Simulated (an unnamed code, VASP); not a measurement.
## BaSi3 in VASP and in the unnamed code

```
CELL_PARAMETERS angstrom
4.48176 0.07223 0.00184
0.07223 4.40615 0.05125
0.00184 0.05125 4.48401
ATOMIC_POSITIONS crystal
Ba 0.99444 0.97976 0.98912
Si 0.99565 0.46434 0.50577
Si 0.50721 0.52072 0.00528
Si 0.50270 0.03518 0.49983
```

Change from the starting cell: all atoms moved at random (sigma 0.1 Å), cell strained at random (1 %).

Alike in both runs: task single point; functional PBE; k mesh 8 × 8 × 8; occupations gaussian, width 0.05 eV; no spin polarisation.

|  | VASP | unnamed code |
| --- | --- | --- |
| version | VASP 6.6.1 | unnamed code |
| potentials or method | VASP PAW PBE potentials, release 64 (Ba_sv, Si), cutoff 520 eV | scalar-relativistic, plane waves, PAW |
| valence electrons in the cell | 22 | 22 |

```csv
,VASP,unnamed code,unnamed code less VASP
gap on the k mesh at the Fermi level (eV),none,none,-
pressure (GPa),2.6,1.7,-0.88
"traceless stress, the component that is largest in VASP (GPa)",1.75,1.74,-0.007
rms of the force components (eV/Å),0.454,0.439,-0.0156
```

Atom by atom the forces differ by 0.020 eV/Å (rms over components). A gap of «none» marks a metal or a gap that the smearing closes. With one functional, cell and mesh, what is left measures potentials, basis and numerics.

Neither program's run includes spin-orbit coupling.

Cost of the runs:

|  | VASP | unnamed code |
| --- | --- | --- |
| wall time | not given | 13 s |
| run on | 1 core | 2 threads |
| processor | Intel Xeon 8259CL | Arm Neoverse V2 |
| launch command | `mpirun -np 1 vasp_std > vasp.out` | `dft run input.yaml --threads 2 --pin off --max-ram 2662MiB --backend cpu --events-out ev --progress --plain --runs-dir out` |

Each time is that of a single run on a shared host, so it is rough. A run may also have computed things that aren't shown. The unnamed code was a development build.
